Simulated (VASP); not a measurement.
Wanted: the native input for a VASP 6.6.1 run.

```
Task                   : single point
Functional             : PBE
Potentials or basis    : VASP PAW PBE potentials, release 64 (Sn_d, S, Te)
Cutoff                 : 520 eV
k mesh                 : 12 × 12 × 1
Occupations            : fermi-dirac, width 0.02 eV
Spin                   : no spin polarisation
Dipole correction      : yes
Further INCAR settings : ALGO = Normal; EDIFF = 1e-06; NBANDS = 20
```

The structure of SnTeS lies in POSCAR:

```
SnTeS
1.0
    3.8970270274      0.0000000000      0.0000000000
   -1.9485135137      3.3749244050      0.0000000000
    0.0000000000      0.0000000000     30.1487448496
Sn S Te
1 1 1
Direct
    0.0000000000      0.0000000000      0.3031133519
    0.3333333333      0.6666666667      0.3496326583
    0.6666666667      0.3333333333      0.2428136602
```

One way to write it, as run:

INCAR

```
SYSTEM = SnTeS
PREC = Accurate ; ENCUT = 520
EDIFF = 1E-6 ; ISMEAR = -1
SIGMA = 0.02 ; LREAL = .False.
LASPH = .True. ; NELM = 100
ALGO = Normal ; ISIF = 2
LWAVE = .False. ; LCHARG = .False.
LDIPOL = .True. ; IDIPOL = 3
DIPOL = 0.5 0.5 0.299 ; GGA = PE
NBANDS = 20
```

KPOINTS

```
regular mesh
0
Gamma
  12 12 1
  0 0 0
```

Potentials or basis: VASP PAW PBE potentials, release 64 (Sn_d, S, Te).

The run is started by

```console
$ cat potpaw_PBE.64/Sn_d/POTCAR potpaw_PBE.64/S/POTCAR potpaw_PBE.64/Te/POTCAR > POTCAR
$ mpirun -np 1 vasp_std > vasp.out
```

Results of the run:

```json
{
 "Largest force": "0.470 eV/Å",
 "Band gap on the k mesh": "zero (bands 13 and 14 overlap by 0.25 eV)"
}
```

Caveat: spin-orbit coupling is left out, which moves the levels of the heavy elements.

Run time: 6.5 min on 1 thread of Intel Xeon 8259CL (shared host), peak memory 0.6 GiB.
